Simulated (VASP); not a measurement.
A run of VASP 6.6.1 is set up as follows.

File POSCAR:

```
TeWO
1.0
    3.1543583800      0.0000000000      0.0000000000
   -1.5771791900      2.7317544897      0.0000000000
    0.0000000000      0.0000000000     30.6454919224
W O Te
1 1 1
Direct
    0.3333333333      0.6666666667      0.3033647225
    0.6666666667      0.3333333333      0.3378704379
    0.6666666667      0.3333333333      0.2398079656
```

File INCAR.step1:

```
PREC = Accurate ; ENCUT = 520
EDIFF = 1E-5 ; ISMEAR = -1
SIGMA = 0.02 ; LREAL = False
LASPH = True ; NELM = 80
ALGO = Normal ; ISIF = 2
LWAVE = True ; LDIPOL = True
IDIPOL = 3 ; DIPOL = 0.5 0.5 0.294
GGA = PE ; NBANDS = 20
```

File INCAR.step2:

```
PREC = Accurate ; ENCUT = 520
EDIFF = 1E-6 ; ISMEAR = -1
SIGMA = 0.02 ; LREAL = False
LASPH = True ; NELM = 80
ALGO = Normal ; ISIF = 2
LWAVE = False ; LCHARG = True
LDIPOL = True ; IDIPOL = 3
DIPOL = 0.5 0.5 0.294 ; GGA = PE
LHFCALC = True ; HFSCREEN = 0.2079
PRECFOCK = Normal ; LELF = True
LVHAR = True ; LVACPOTAV = True
ISTART = 1 ; NBANDS = 20
```

File KPOINTS:

```
regular mesh
0
Gamma
  6 6 1
```

Potentials or basis: VASP PAW PBE potentials, release 64 (W_sv, O, Te).

Command:

```sh
$ cat potpaw_PBE.64/W_sv/POTCAR potpaw_PBE.64/O/POTCAR potpaw_PBE.64/Te/POTCAR > POTCAR
$ cp INCAR.step1 INCAR
$ mpirun -np 1 vasp_std > vasp.out
$ cp INCAR.step2 INCAR
$ mpirun -np 1 vasp_std > vasp.out
```

(1) Estimate the band gap on the k mesh.

(2) What does it give for the largest force?

## Answers

(1) 1.30 eV (least direct gap 2.48 eV).

(2) 0.150 eV/Å.

Caveat: the PAW data sets were made with another functional, which shifts forces and pressure a little; spin-orbit coupling is left out, which moves the levels of the heavy elements.

Time and hardware: the HSE06 single point behind this (3 atoms in its input) needed 82 min on one MPI rank of Intel Xeon 8259CL. The host was shared with other jobs, which can slow a run.
